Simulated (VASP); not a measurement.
Input of a VASP 6.6.1 run:

The input INCAR:

```
SYSTEM = Ag
PREC = Accurate
ENCUT = 500
EDIFF = 1E-7
ISMEAR = -1
SIGMA = 0.1
LREAL = .False.
LASPH = .True.
NELM = 120
ALGO = Normal
ISIF = 3
LWAVE = .False.
LCHARG = .False.
GGA = PS
IBRION = 2
NSW = 32
EDIFFG = -0.005
PSTRESS = 440.0
GGA_COMPAT = .False.
NELMIN = 4
```

Contents of KPOINTS:

```
regular mesh
0
Gamma
  17 17 16
  0 0 0
```

Contents of POSCAR:

```
Ag
1.0
    2.5823107038      0.0000000000      0.0000000000
   -1.2911553519      2.2363466700      0.0000000000
    0.0000000000      0.0000000000      2.4890103696
Ag
1
Direct
    0.0000000000      0.0000000000      0.0000000000
```

Potentials or basis: VASP PAW PBE potentials, release 64 (Ag).

Run with:

```console
$ cat potpaw_PBE.64/Ag/POTCAR > POTCAR
$ mpirun -np 1 vasp_std > vasp.out
```

Q: What does it give for the relaxed volume?

A: 14.34 Å³/atom.

Q: What does it give for the relaxed cell?

A: a = 2.581 Å, b = 2.581 Å, c = 2.487 Å, α = 90.00°, β = 90.00°, γ = 120.00°.

Q: Estimate the band gap on the k mesh.

A: Zero (an odd number of electrons rules out a gap without spin polarisation).

Final structure:
```yaml
crystal:
  lattice:
    - [2.58054, 0.00000, 0.00000]
    - [-1.29027, 2.23481, 0.00000]
    - [0.00000, 0.00000, 2.48700]
  atoms:
    - { symbol: Ag, position: [0.00000, 0.00000, 0.00000] }
```

Caveat: the cell is relaxed towards a set pressure, so the run minimises the enthalpy, not the energy; the PAW data sets were made with another functional, which shifts forces and pressure a little.

Run time: the PBEsol cell relaxation behind this took 85 s on one MPI rank of Intel Xeon 8481C. The host was shared, so the time is rough.
